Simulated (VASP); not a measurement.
Crystal: TaBiO.

```xyz
3
Lattice="3.4000 0.0000 0.0000 -1.7000 2.9445 0.0000 0.0000 0.0000 5.9000" Properties=species:S:1:pos:R:3 pbc="T T T"
Ta    0.0000    0.0000    0.0000
Bi    0.0000    1.9630    1.9470
O     1.7000    0.9815    4.9560
```

```yaml
Program: VASP 6.6.1
Task: relaxation of cell and atoms
Functional: PBE
Potentials_or_basis: VASP PAW PBE potentials, release 64 (Ta_pv, Bi_d, O)
Cutoff: 600 eV
k_mesh: 5 × 5 × 3
Occupations: gaussian, width 0.15 eV
Spin: no spin polarisation
```

At the start: pressure 6.8 GPa; volume 19.69 Å³/atom.

Question: How do energy, volume and symmetry change on relaxing?

Answer: Over 12 steps the energy falls by 279.8 meV/atom and the volume is 19.90 Å³/atom (+1.1 %); space group P3m1 (No. 156, to 0.1 Å) before and after.

The path:
| step | energy change (eV) | largest force (eV/Å) | pressure (GPa) | volume (Å³) |
| --- | --- | --- | --- | --- |
| 1 | 0.0000 | 4.0057 | 6.78 | 59.07 |
| 2 | -0.3693 | 0.8166 | -9.34 | 66.32 |
| 3 | -0.4903 | 0.0749 | -5.50 | 63.33 |
| 4 | -0.6185 | 1.7703 | 5.44 | 58.74 |
| 5 | -0.6459 | 1.2508 | 1.84 | 59.93 |
| 6 | -0.7770 | 1.3237 | 2.01 | 59.54 |
| 7 | -0.7934 | 1.2688 | 2.21 | 59.32 |
| 8 | -0.7869 | 1.0147 | -4.69 | 61.47 |
| 9 | -0.8313 | 0.3504 | -1.38 | 60.33 |
| 10 | -0.8376 | 0.1283 | 0.80 | 59.28 |
| 11 | -0.8387 | 0.0870 | 0.17 | 59.57 |
| 12 | -0.8393 | 0.0712 | 0.06 | 59.69 |

Final structure:
```
CELL_PARAMETERS angstrom
3.19806 0.00000 0.00000
-1.59903 2.76960 0.00000
0.00000 0.00000 6.73917
ATOMIC_POSITIONS crystal
Ta 0.00000 0.00000 0.98726
Bi 0.33333 0.66667 0.35046
O 0.66667 0.33333 0.83228
```

Caveat: the k points lie up to 0.45 Å⁻¹ apart in the final cell, too coarse for converged energies and pressures of a metal; the relaxation stopped at a loose force limit of 0.08 eV/Å, so its end isn't a converged minimum.

Run time: the PBE cell relaxation behind this (3 atoms in its input) needed 3 min (wall time) on one MPI rank of Intel Xeon 8481C. Launch command: `mpirun -np 1 vasp_std > vasp.out`. The host was shared with other jobs, which can slow a run.
